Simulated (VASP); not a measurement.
Write the native input for VASP 6.6.1 that does the following.

| Item | Value |
| --- | --- |
| Task | relaxation of cell and atoms |
| Functional | PBE |
| Potentials or basis | VASP PAW PBE potentials, release 64 (B, P) |
| Cutoff | 500 eV |
| k mesh | 5 × 5 × 5 |
| Occupations | gaussian, width 0.2 eV |
| Spin | no spin polarisation |
| Dipole correction | no |
| Further INCAR settings | ALGO = Normal; EDIFF = 1e-07; IBRION = 2; EDIFFG = -0.08; NSW = 36; ISIF = 3 |

The structure of BP2 lies in POSCAR:

```
BP2
1.0
    3.7240967900      0.0000000000      0.0000000000
    0.0000000000      3.7240967900      0.0000000000
    0.0000000000      0.0000000000      4.1492617800
B P
1 2
Direct
    0.0000000000      0.0000000000      0.0000000000
    0.5000000000      0.0000000000      0.5000000000
    0.0000000000      0.5000000000      0.5000000000
```

The cell was generated, and may not be a known phase.

One way to write it, as run:

INCAR

```
SYSTEM = BP2
PREC = Accurate
ENCUT = 500
EDIFF = 1E-7
ISMEAR = 0
SIGMA = 0.2
LREAL = .FALSE.
LASPH = .TRUE.
NELM = 120
ALGO = Normal
ISIF = 3
LWAVE = .FALSE.
LCHARG = .FALSE.
GGA = PE
IBRION = 2
NSW = 36
EDIFFG = -0.08
GGA_COMPAT = .FALSE.
NELMIN = 4
```

KPOINTS

```
Automatic mesh
0
G
  5 5 5
  0 0 0
```

Potentials or basis: VASP PAW PBE potentials, release 64 (B, P).

The run is started by

```console
$ cat potpaw_PBE.64/B/POTCAR potpaw_PBE.64/P/POTCAR > POTCAR
$ mpirun -np 1 vasp_std > vasp.out
```

It gave:

- Relaxed volume: 11.98 Å³/atom
- Relaxed cell: a = 3.441 Å, b = 3.441 Å, c = 3.035 Å, α = 90.00°, β = 90.00°, γ = 90.00°
- Space group after relaxing (to 0.1 Å): P4/mmm (No. 123)
- Energy gained by relaxing: 713.2 meV/atom
- Ionic steps: 10
- Pressure after relaxing: 0.0 GPa
- Band gap on the k mesh: zero (an odd number of electrons rules out a gap without spin polarisation)

Caveat: the volume moved by over 15 % at a fixed basis, so the end points are rough; an odd number of electrons without spin polarisation forces a metal; a magnetic or distorted state may lie lower.

Run time: 98 s on 1 thread of Intel Xeon 8481C, with other jobs on the host, peak memory 0.16 GiB.
